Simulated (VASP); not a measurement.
A run of VASP 6.6.1 is set up as follows.

The input INCAR:

```
  PREC = Accurate
  ENCUT = 600
  EDIFF = 1E-6
  ISMEAR = -1
  SIGMA = 0.05
  LREAL = False
  LASPH = True
  NELM = 200
  ALGO = Normal
  ISIF = 2
  LWAVE = False
  LCHARG = False
  ISPIN = 2
  MAGMOM = -0.82 0
  LORBIT = 11
  LMAXMIX = 6
  GGA = PE
  NBANDS = 19
  GGA_COMPAT = False
```

File KPOINTS:

```
regular mesh
0
Gamma
  9 9 9
```

The input POSCAR:

```
CeC
1.0
    0.0000000000      2.5960690000      2.5960690000
    2.5960690000      0.0000000000      2.5960690000
    2.5960690000      2.5960690000      0.0000000000
Ce C
1 1
Direct
    0.0000000000      0.0000000000      0.0000000000
    0.5000000000      0.5000000000      0.5000000000
```

Potentials or basis: VASP PAW PBE potentials, release 64 (Ce, C).

Run with:

```console
$ cat potpaw_PBE.64/Ce/POTCAR potpaw_PBE.64/C/POTCAR > POTCAR
$ mpirun -np 1 vasp_std > vasp.out
```

Problem. Estimate the pressure.

Solution. -0.1 GPa.

Problem. What does it give for the net moment?

Solution. 0.00 μB per cell.

Caveat: the magnetic or orbital state may not be the lowest; the moments typed at the start vanished in this run. The state reached can hang on the start; a lower one may exist.

Cost: the PBE single point behind this (2 atoms in its input) took 2.2 min on one MPI rank of Intel Xeon 8481C. The host was shared with other jobs.
